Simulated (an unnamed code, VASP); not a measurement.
**Ta3WO2: VASP beside the unnamed code**

```
CELL_PARAMETERS angstrom
-4.31300 0.00000 0.00000
0.00000 0.00000 -4.32744
0.00000 -8.62601 0.00000
ATOMIC_POSITIONS crystal
Ta 0.00000 0.00000 0.75000
Ta 0.00000 0.00000 0.25000
Ta 0.50000 0.00000 0.00000
Ta 0.50000 0.00000 0.50000
Ta 0.50000 0.50000 0.75000
Ta 0.50000 0.50000 0.25000
W 0.00000 0.50000 0.50000
W 0.00000 0.50000 0.00000
O 0.00000 0.00000 0.50000
O 0.00000 0.00000 0.00000
O 0.50000 0.00000 0.75000
O 0.50000 0.00000 0.25000
```

Alike in both runs: task single point; functional PBE; k mesh 6 × 6 × 4; occupations gaussian, width 0.2 eV; no spin polarisation.

|  | VASP | unnamed code |
| --- | --- | --- |
| version | VASP 6.6.1 | unnamed code |
| potentials or method | VASP PAW PBE potentials, release 64 (Ta_pv, W_sv, O) | scalar-relativistic, plane waves, PAW |
| plane-wave cutoff (eV) | 600 | 420 |
| valence electrons in the cell | 118 | 130 |

|  | VASP | unnamed code | unnamed code less VASP |
| --- | --- | --- | --- |
| gap on the k mesh at the Fermi level (eV) | none | none | - |
| pressure (GPa) | 0.7 | 0.2 | -0.50 |
| traceless stress, the component that is largest in VASP (GPa) | 0.39 | 0.29 | -0.096 |

A gap of «none» marks a metal or a gap that the smearing closes. VASP's potentials hold 118 valence electrons a cell and the unnamed code's 130, so a difference there can come from the potentials and not from the codes.

Neither program's run includes spin-orbit coupling.

Cost of the runs:

|  | VASP | unnamed code |
| --- | --- | --- |
| wall time | not given | 45 s |
| run on | 1 core | 1 thread |
| processor | virtual AMD Turin | Intel Xeon at 2.7 GHz |
| launch command | `mpirun -np 1 vasp_std > vasp.out` | `dft run input.yaml --threads 1 --pin off --max-ram 2560MiB --backend cpu --events-out ev --progress --plain --runs-dir out` |

Each time is that of a single run on a shared host, so it is rough. A run may also have computed things that aren't shown. The unnamed code was a development build.
